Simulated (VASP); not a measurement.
# ZnS (F-43m) in VASP: single point with LDA

Aim: the single point of ZnS with LDA.

Everything below comes from runs of VASP 6.6.1. Logs are shortened: lines on timing, memory, paths and dates and some standing lists are left out, and cuts for length are marked.

**1. The cell of the first run**

It takes space group F-43m (No. 216, cubic). Conventional cell: a = 5.370 Å, b = 5.370 Å, c = 5.370 Å, α = 90.00°, β = 90.00°, γ = 90.00°. Within 3.1 Å of Zn (site symmetry -43m) lie 4 S at 2.33 Å. S (site symmetry -43m) has 4 Zn at 2.33 Å within 3.1 Å.

**2. Single point, LDA**

The input, INCAR:

```
SYSTEM = ZnS
PREC = Accurate ; ENCUT = 500
EDIFF = 1E-6 ; ISMEAR = 0
SIGMA = 0.1 ; LREAL = .False.
LASPH = .True. ; NELM = 120
ALGO = Normal ; ISIF = 2
LWAVE = .False. ; LCHARG = .True.
GGA = CA ; LELF = .True.
LVHAR = .True. ; NBANDS = 16
GGA_COMPAT = .False.
```

The input, KPOINTS:

```
regular mesh
0
Gamma
  6 6 6
  0 0 0
```

The input, POSCAR:

```
ZnS
1.0
    0.0000000000      2.6850000000      2.6850000000
    2.6850000000      0.0000000000      2.6850000000
    2.6850000000      2.6850000000      0.0000000000
Zn S
1 1
Direct
    0.0000000000      0.0000000000      0.0000000000
    0.2500000000      0.2500000000      0.2500000000
```

Potentials or basis: VASP PAW LDA potentials, release 64 (Zn, S).

On the command line:

```sh
$ cat potpaw_LDA.64/Zn/POTCAR potpaw_LDA.64/S/POTCAR > POTCAR
$ mpirun -np 1 vasp_std > vasp.out
```

OUTCAR:

```text
SYSTEM = ZnS
   PREC = Accurate
   ENCUT = 500
   EDIFF = 1E-6
   ISMEAR = 0
   LREAL = .False.
   LASPH = .True.
   NELM = 120
   ISIF = 2
   GGA = CA

 ion  position               nearest neighbor table
   1  0.000  0.000  0.000-   2 2.33   2 2.33   2 2.33   2 2.33
   2  0.250  0.250  0.250-   1 2.33   1 2.33   1 2.33   1 2.33

  LATTYP: Found a face centered cubic cell.
 ALAT       =     5.3700000000

  Lattice vectors:

 A1 = (   0.0000000000,   2.6850000000,   2.6850000000)
 A2 = (   2.6850000000,   0.0000000000,   2.6850000000)
 A3 = (   2.6850000000,   2.6850000000,   0.0000000000)

Analysis of symmetry for initial positions (statically):
=====================================================================
 Subroutine PRICEL returns:
 Original cell was already a primitive cell.

 Routine SETGRP: Setting up the symmetry group for a
 face centered cubic supercell.

 Subroutine GETGRP returns: Found 24 space group operations
 (whereof 24 operations were pure point group operations)
 out of a pool of 48 trial point group operations.

The static configuration has the point symmetry T_d .

Analysis of symmetry for dynamics (positions and initial velocities):
=====================================================================
 Subroutine PRICEL returns:
 Original cell was already a primitive cell.

 Routine SETGRP: Setting up the symmetry group for a
 face centered cubic supercell.

 Subroutine GETGRP returns: Found 24 space group operations
 (whereof 24 operations were pure point group operations)
 out of a pool of 48 trial point group operations.

The dynamic configuration has the point symmetry T_d .

 Subroutine INISYM returns: Found 24 space group operations
 (whereof 24 operations are pure point group operations),
 and found     1 'primitive' translations

----------------------------------------------------------------------------------------

                                     Primitive cell

  volume of cell :      38.7135

  direct lattice vectors                    reciprocal lattice vectors
     0.000000000  2.685000000  2.685000000    -0.186219739  0.186219739  0.186219739
     2.685000000  0.000000000  2.685000000     0.186219739 -0.186219739  0.186219739
     2.685000000  2.685000000  0.000000000     0.186219739  0.186219739 -0.186219739

  length of vectors
     3.797163415  3.797163415  3.797163415     0.322542050  0.322542050  0.322542050

  position of ions in fractional coordinates (direct lattice)
     0.000000000  0.000000000  0.000000000
     0.250000000  0.250000000  0.250000000

  ion indices of the primitive-cell ions
   primitive index   ion index
                 1           1
                 2           2

----------------------------------------------------------------------------------------

 KPOINTS: regular mesh

Automatic generation of k-mesh.
 Grid dimensions read from file:
 generate k-points for:    6    6    6

 Generating k-lattice:

  Cartesian coordinates                     Fractional coordinates (reciprocal lattice)
    -0.031036623  0.031036623  0.031036623     0.166666667  0.000000000  0.000000000
     0.031036623 -0.031036623  0.031036623     0.000000000  0.166666667  0.000000000
     0.031036623  0.031036623 -0.031036623     0.000000000  0.000000000  0.166666667

  Length of vectors
     0.053757008  0.053757008  0.053757008

  Shift w.r.t. Gamma in fractional coordinates (k-lattice)
     0.000000000  0.000000000  0.000000000

 Subroutine IBZKPT returns following result:
 ===========================================

 Found     16 irreducible k-points:

 Following reciprocal coordinates:
            Coordinates               Weight
  0.000000  0.000000  0.000000      1.000000
  0.166667  0.000000  0.000000      8.000000
  0.333333  0.000000  0.000000      8.000000
  0.500000  0.000000  0.000000      4.000000
  0.166667  0.166667  0.000000      6.000000
  0.333333  0.166667  0.000000     24.000000
[... 8 lines left out ...]
 -0.333333  0.333333  0.166667     24.000000
 -0.333333  0.500000  0.166667     12.000000
   k-points           NKPTS =     16   k-points in BZ     NKDIM =     16   number of bands    NBANDS=     16
   number of dos      NEDOS =    301   number of ions     NIONS =      2
   total plane-waves  NPLWV =  21952
   dimension x,y,z NGX =    28 NGY =   28 NGZ =   28
   dimension x,y,z NGXF=    56 NGYF=   56 NGZF=   56
   ions per type =               1   1
   NGX,Y,Z   is equivalent  to a cutoff of  12.26, 12.26, 12.26 a.u.
   NGXF,Y,Z  is equivalent  to a cutoff of  24.52, 24.52, 24.52 a.u.
 SYSTEM =  ZnS
   PREC   = accura    normal or accurate (medium, high low for compatibility)
   ISTART =      0    job   : 0-new  1-cont  2-samecut
   ICHARG =      2    charge: 1-file 2-atom 10-const
   ISPIN  =      1    spin polarized calculation?
   LNONCOLLINEAR =      F non collinear calculations
   LSORBIT =      F    spin-orbit coupling
   LASPH  =      T    aspherical Exc in radial PAW
   ENCUT  =  500.0 eV  36.75 Ry    6.06 a.u.   6.92  6.92  6.92*2*pi/ulx,y,z
   NELM   =    120;   NELMIN=  2; NELMDL= -5     # of ELM steps
   EDIFF  = 0.1E-05   stopping-criterion for ELM
   LREAL  =      F    real-space projection
   EDIFFG = 0.1E-04   stopping-criterion for IOM
   NSW    =      0    number of steps for IOM
   IBRION =     -1    ionic relax: 0-MD 1-quasi-New 2-CG
   NFREE  =      0    steps in history (QN), initial steepest desc. (CG)
   ISIF   =      2    stress and relaxation
   ISYM   =      2    0-nonsym 1-usesym 2-fastsym
   POTIM  = 0.5000    time-step for ionic-motion
   TEBEG  =    0.0;   TEEND  =   0.0 temperature during run
   PSTRESS=    0.0 pullay stress
   NELECT =      18.0000    total number of electrons
   NUPDOWN=      -1.0000    fix difference up-down
   EMIN   =  10.00;   EMAX   =-10.00  energy-range for DOS
   EFERMI =   0.00;   METHOD = LEGACY
   ISMEAR =     0;   SIGMA  =   0.10  broadening in eV -4-tet -1-fermi 0-gaus
   EFERMI_NEDOS =   21; number of points for ismear=-14 and -15
   IALGO  =     38    algorithm
   IMIX   =      4    mixing-type and parameters
     AMIX     =   0.40;   BMIX     =  1.00
     AMIX_MAG =   1.60;   BMIX_MAG =  1.00
  volume/ion in A,a.u.               =      19.36       130.63
  Fermi-wavevector in a.u.,A,eV,Ry     =   1.268269  2.396681 21.885056  1.608506
  Thomas-Fermi vector in A             =   2.401373
   LORBIT       =      0    0 simple, 1 ext, 2 COOP (PROOUT), +10 PAW based schemes
   GGA     = CA    functional components
   LHFCALC =     F    Hartree Fock is set to
   AEXX    =    0.0000 exact exchange contribution
   IVDW    =     0    specifies the selected vdW correction
   LEPSILON=     F    determine dielectric tensor
   LRPA    =     F    only Hartree local field effects (RPA)
 non-spin polarized calculation
 Gauss-broadening in eV      SIGMA  =   0.10
  energy-cutoff  :      500.00
  volume of cell :       38.71
 maximum number of plane-waves:      1002
   NGX = 13   NGY = 13   NGZ = 13

 number of electron      18.0000012 magnetization

 Free energy of the ion-electron system (eV)
  ---------------------------------------------------
  ext. energy  EPLUGINS =         0.00000000
  ---------------------------------------------------
  free energy    TOTEN  =        -8.19003286 eV

  energy without entropy =       -8.19003286  energy(sigma->0) =       -8.19003286

 E-fermi :   2.6066     XC(G=0): -10.1252

 val. band max:        2.1088822706   @ k =   0.0000   0.0000   0.0000
 cond. band min:       4.0805229851   @ k =   0.0000   0.0000   0.0000
 fundamental gap:      1.9716407145
 Fermi energy:         2.6066473034

 k-point     1 :       0.0000    0.0000    0.0000
  band No.  band energies     occupation
      1     -11.1340      2.00000
      2      -4.4677      2.00000
      3      -4.4677      2.00000
      4      -4.4677      2.00000
      5      -3.9647      2.00000
      6      -3.9647      2.00000
[... 8 lines left out ...]
     15      13.8844      0.00000
     16      13.8844      0.00000

 k-point     2 :       0.1667    0.0000    0.0000
  band No.  band energies     occupation
      1     -10.9198      2.00000
      2      -4.4625      2.00000
      3      -4.4317      2.00000
      4      -4.4317      2.00000
      5      -3.9669      2.00000
      6      -3.9669      2.00000
[... 8 lines left out ...]
     15      13.0269      0.00000
     16      14.5653      0.00000

 k-point     3 :       0.3333    0.0000    0.0000
  band No.  band energies     occupation
      1     -10.4311      2.00000
      2      -4.3722      2.00000
      3      -4.3722      2.00000
      4      -4.3053      2.00000
      5      -3.9528      2.00000
      6      -3.9528      2.00000
[... 8 lines left out ...]
     15      13.6446      0.00000
     16      13.7207      0.00000

 k-point     4 :       0.5000    0.0000    0.0000
  band No.  band energies     occupation
      1     -10.1456      2.00000
      2      -4.3515      2.00000
      3      -4.3515      2.00000
      4      -3.9334      2.00000
      5      -3.9334      2.00000
      6      -3.7502      2.00000
[... 8 lines left out ...]
     15      15.5452      0.00000
     16      15.5452      0.00000
[... 172 lines left out ...]
 k-point    14 :       0.5000    0.3333    0.1667
  band No.  band energies     occupation
      1     -10.0912      2.00000
      2      -4.3768      2.00000
      3      -4.2879      2.00000
      4      -4.1680      2.00000
      5      -3.9413      2.00000
      6      -3.8841      2.00000
[... 8 lines left out ...]
     15      16.0332      0.00000
     16      16.6939      0.00000

 k-point    15 :      -0.3333    0.3333    0.1667
  band No.  band energies     occupation
      1      -9.8969      2.00000
      2      -4.3354      2.00000
      3      -4.2449      2.00000
      4      -4.0210      2.00000
      5      -3.9741      2.00000
      6      -3.6277      2.00000
[... 8 lines left out ...]
     15      15.7791      0.00000
     16      16.5670      0.00000

 k-point    16 :      -0.3333    0.5000    0.1667
  band No.  band energies     occupation
      1      -9.8082      2.00000
      2      -4.3799      2.00000
      3      -4.1718      2.00000
      4      -4.0810      2.00000
      5      -3.9409      2.00000
      6      -3.5835      2.00000
[... 8 lines left out ...]
     15      16.0646      0.00000
     16      16.8819      0.00000

------------------------ aborting loop because EDIFF is reached ----------------------------------------

  FORCE on cell =-STRESS in cart. coord.  units (eV):
  Direction    XX          YY          ZZ          XY          YZ          ZX
  --------------------------------------------------------------------------------------
  -------------------------------------------------------------------------------------
  Total       -0.7319332     -0.7319332     -0.7319332      0.0000000      0.0000000     -0.0000000
  in kB      -30.2913861    -30.2913861    -30.2913861      0.0000000      0.0000000     -0.0000000
  external PRESSURE =     -30.2913861 kB  Pullay stress =       0.0000000 kB

 VOLUME and BASIS-vectors are now :
 -----------------------------------------------------------------------------
  energy-cutoff  :      500.00
  volume of cell :       38.71
      direct lattice vectors                 reciprocal lattice vectors
     0.000000000  2.685000000  2.685000000    -0.186219739  0.186219739  0.186219739
     2.685000000  0.000000000  2.685000000     0.186219739 -0.186219739  0.186219739
     2.685000000  2.685000000  0.000000000     0.186219739  0.186219739 -0.186219739

 POSITION                                       TOTAL-FORCE (eV/Angst)
 -----------------------------------------------------------------------------------
      0.00000      0.00000      0.00000        -0.000000     -0.000000     -0.000000
      1.34250      1.34250      1.34250         0.000000      0.000000      0.000000
 -----------------------------------------------------------------------------------
    total drift:                                0.000001      0.000001      0.000001

  FREE ENERGIE OF THE ION-ELECTRON SYSTEM (eV)
  ---------------------------------------------------
  free  energy   TOTEN  =        -8.1900328614 eV

  energy  without entropy=       -8.1900328614  energy(sigma->0) =       -8.19003286
```

It took 7 s on 1 thread of Intel Xeon 8481C, shared host; peak memory 0.14 GiB.

Results:

* Free energy: -8.1900 eV
* Pressure: -3.0 GPa
* Band gap on the k mesh: 1.97 eV

Caveat: the cell stands under tension.
